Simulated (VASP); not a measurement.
# Ba: single point with PBE

Ba:

```
Ba
1.0
    -2.62412    2.62412    2.62412
     2.62412   -2.62412    2.62412
     2.62412    2.62412   -2.62412
Ba
1
Direct
  0.00000 0.00000 0.00000
```

This cell differs from its parent crystal: strained.

```yaml
Program: VASP 6.6.1
Task: single point
Functional: PBE
Potentials_or_basis: VASP PAW PBE potentials, release 64 (Ba_sv)
Cutoff: 500 eV
k_mesh: 12 × 12 × 12
Occupations: gaussian, width 0.1 eV
Spin: no spin polarisation
```

The pressure is -0.9 GPa and the band gap on the k mesh is zero (bands 5 and 6 overlap by 0.79 eV).

Levels at points of the mesh, in eV from the Fermi level:
```csv
k point,band 2,band 3,band 4,band 5,band 6,band 7,band 8,band 9
"(0.00, 0.00, 0.00)",-14.15,-14.15,-14.15,-2.67,1.67,1.67,1.67,2.90
"(0.50, 0.00, 0.00)",-14.44,-14.24,-14.15,-0.82,0.69,0.89,2.82,3.34
"(0.50, 0.50, 0.50)",-14.35,-14.35,-14.35,-0.38,-0.38,3.73,3.73,3.73
```

Run time: 27 s on 1 thread of Intel Xeon 8481C (shared host), peak memory 0.23 GiB.

Caveat: the cell differs from its parent crystal (strained); spin-orbit coupling is left out, which moves the levels of the heavy elements.
